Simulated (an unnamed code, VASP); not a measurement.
# One calculation of ZnS, two programs

INCAR

```
PREC     = Accurate       # precision mode
ENCUT    = 520            # plane-wave cutoff, eV
EDIFF    = 1E-7           # SCF threshold, eV
ISMEAR   = 0              # smearing method
SIGMA    = 0.05           # smearing width, eV
LREAL    = False          # projectors in reciprocal space
LASPH    = True           # aspherical terms in the spheres
NELM     = 60             # most SCF steps
ALGO     = Normal         # electronic algorithm
ISIF     = 2              # what is computed and relaxed
LWAVE    = False          # write WAVECAR
LCHARG   = False          # write CHGCAR
GGA      = PE             # functional
NBANDS   = 46             # bands
```

File KPOINTS:

```
regular mesh
0
Gamma
  9 9 4
```

Contents of POSCAR:

```
ZnS
1.0
    4.0406212238      0.0000000000      0.0000000000
   -2.0203106119      3.4992806269      0.0000000000
    0.0000000000      0.0000000000     11.7137609279
Zn S
4 4
Direct
    0.0000000000      0.0000000000      0.0000492057
    0.0000000000      0.0000000000      0.5000492057
    0.3333333333      0.6666666667      0.2500242903
    0.6666666667      0.3333333333      0.7500242903
    0.0000000000      0.0000000000      0.1872905901
    0.0000000000      0.0000000000      0.6872905901
    0.3333333333      0.6666666667      0.4376359138
    0.6666666667      0.3333333333      0.9376359138
```

Input for the unnamed code:

```yaml
crystal:
  lattice:
    - [4.0406212238, 0.0, 0.0]
    - [-2.0203106119, 3.4992806269, 0.0]
    - [0.0, 0.0, 11.7137609279]
  atoms:
    - { symbol: Zn, position: [0.0, 0.0, 4.92057e-05] }
    - { symbol: Zn, position: [0.0, 0.0, 0.5000492057] }
    - { symbol: Zn, position: [0.3333333333, 0.6666666667, 0.2500242903] }
    - { symbol: Zn, position: [0.6666666667, 0.3333333333, 0.7500242903] }
    - { symbol: S, position: [0.0, 0.0, 0.1872905901] }
    - { symbol: S, position: [0.0, 0.0, 0.6872905901] }
    - { symbol: S, position: [0.3333333333, 0.6666666667, 0.4376359138] }
    - { symbol: S, position: [0.6666666667, 0.3333333333, 0.9376359138] }
basis:
  ecutwfc: 520.0
kpoints:
  mp_grid: { grid: [9, 9, 4] }
hamiltonian:
  xc: pbe
scf:
  occupations: { method: gaussian, width: 0.05 }
output:
  forces: true
  stress: true
  eigenvalues: true
```

Alike in both runs: task single point; functional PBE; k mesh 9 × 9 × 4; occupations gaussian, width 0.05 eV; no spin polarisation.

|  | VASP | unnamed code |
| --- | --- | --- |
| version | VASP 6.6.1 | unnamed code |
| potentials or method | VASP PAW PBE potentials, release 64 (Zn, S) | scalar-relativistic, plane waves, PAW |
| plane-wave cutoff (eV) | 520 | 520 |
| valence electrons in the cell | 72 | 72 |

|  | VASP | unnamed code | unnamed code less VASP |
| --- | --- | --- | --- |
| gap on the k mesh at the Fermi level (eV) | 1.80 | 1.80 | +0.001 |
| least direct gap on the mesh (eV) | 1.80 | 1.80 | +0.001 |
| pressure (GPa) | 0.3 | 0.1 | -0.14 |
| traceless stress, the component that is largest in VASP (GPa) | 11.27 | 11.22 | -0.054 |
| rms of the force components (eV/Å) | 0.589 | 0.584 | -0.0055 |

Atom by atom the forces differ by 0.006 eV/Å (rms over components). The functional is the same, so the differences come from potentials, cutoffs and numerics.

Cost of the runs:

|  | unnamed code | VASP |
| --- | --- | --- |
| wall time | 14 s | not given |
| run on | 2 threads | 1 core |
| processor | Arm Neoverse V2 | AMD EPYC 7R32 (Zen 2) |
| launch command | `dft run input.yaml --threads 2 --pin off --max-ram 4096MiB --backend cpu --events-out ev --progress --plain --runs-dir out` | `mpirun -np 1 vasp_std > vasp.out` |

Each run was timed once on a shared host, so it is rough. A run may also have computed things that aren't shown. The unnamed code was a development build.
